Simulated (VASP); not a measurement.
Set up this calculation in VASP 6.6.1, as the native input.

| Property | Result |
| --- | --- |
| Task | single point |
| Functional | PBE |
| Potentials or basis | VASP PAW PBE potentials, release 64 (Pb_d, O) |
| Cutoff | 600 eV |
| k mesh | 8 × 8 × 8 |
| Occupations | fermi-dirac, width 0.02 eV |
| Spin | no spin polarisation |
| Dipole correction | no |
| Further INCAR settings | ALGO = Normal; EDIFF = 1e-06; NBANDS = 17 |

The structure of PbO lies in POSCAR:

```
PbO
1.0
    0.0000000000      2.7987768033      2.7671506254
    2.7987768033      0.0000000000      2.7671506254
    2.7987768033      2.7987768033      0.0000000000
Pb O
1 1
Direct
    0.0000000000      0.0000000000      0.0000000000
    0.2500000000      0.2500000000      0.2500000000
```

This cell differs from its parent crystal: uniaxial z strain -1.1%.

The input as run:

INCAR

```
  ALGO = Normal
  EDIFF = 1E-6
  ENCUT = 600
  GGA = PE
  GGA_COMPAT = F
  ISIF = 2
  ISMEAR = -1
  LASPH = T
  LCHARG = T
  LELF = T
  LREAL = F
  LVHAR = T
  LWAVE = F
  NBANDS = 17
  NELM = 120
  PREC = Accurate
  SIGMA = 0.02
```

KPOINTS

```
k-points
0
Gamma
  8 8 8
```

Potentials or basis: VASP PAW PBE potentials, release 64 (Pb_d, O).

Command:

```bash
$ cat potpaw_PBE.64/Pb_d/POTCAR potpaw_PBE.64/O/POTCAR > POTCAR
$ mpirun -np 1 vasp_std > vasp.out
```

It gave:

The pressure is 3.2 GPa. The band gap on the k mesh is 0.38 eV (least direct gap 0.57 eV).

Caveat: the cell differs from its parent crystal (uniaxial z strain -1.1%); the cell stands under pressure; the structure was generated, so it needn't be the stable form of PbO; spin-orbit coupling is left out, which moves the levels of the heavy elements.

Wall time 40 s on 1 thread of Intel(R) Xeon(R) Processor (Emerald Rapids), on a shared host, peak memory 0.21 GiB.
